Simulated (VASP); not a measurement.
Here is a VASP 6.6.1 calculation.

Contents of INCAR:

```
PREC = Accurate
ENCUT = 500
EDIFF = 1E-6
ISMEAR = 0
SIGMA = 0.2
LREAL = False
LASPH = True
NELM = 120
ALGO = Normal
ISIF = 2
LWAVE = False
LCHARG = True
GGA = PE
LELF = True
LVHAR = True
NBANDS = 32
GGA_COMPAT = False
```

File KPOINTS:

```
regular mesh
0
Gamma
  8 8 2
```

File POSCAR:

```
W3Cl
1.0
    2.8527158145      0.0000000000      0.0000000000
   -1.4263579073      2.4705243652      0.0000000000
    0.0000000000      0.0000000000      9.1417031951
W Cl
3 1
Direct
    0.6666666667      0.3333333333      0.5000000000
    0.3333333333      0.6666666667      0.2417819676
    0.3333333333      0.6666666667      0.7582180324
    0.6666666667      0.3333333333      0.0000000000
```

Potentials or basis: VASP PAW PBE potentials, release 64 (W_sv, Cl).

Command:

```console
$ cat potpaw_PBE.64/W_sv/POTCAR potpaw_PBE.64/Cl/POTCAR > POTCAR
$ mpirun -np 1 vasp_std > vasp.out
```

Predict the largest force.

0.050 eV/Å.

Predict the pressure.

0.5 GPa.

Estimate the band gap on the k mesh.

zero (an odd number of electrons rules out a gap without spin polarisation).

Forces in eV/Å, atoms in the order of the input:
```
W    0.000  0.000  0.000
W    0.000  0.000  0.050
W    0.000  0.000 -0.050
Cl   0.000  0.000  0.000
```

Caveat: spin-orbit coupling is left out, which moves the levels of the heavy elements.

Time and hardware: the PBE single point behind this (4 atoms in its input) needed 27 s of wall time on one MPI rank of Intel Xeon 8481C. The host was shared with other jobs.
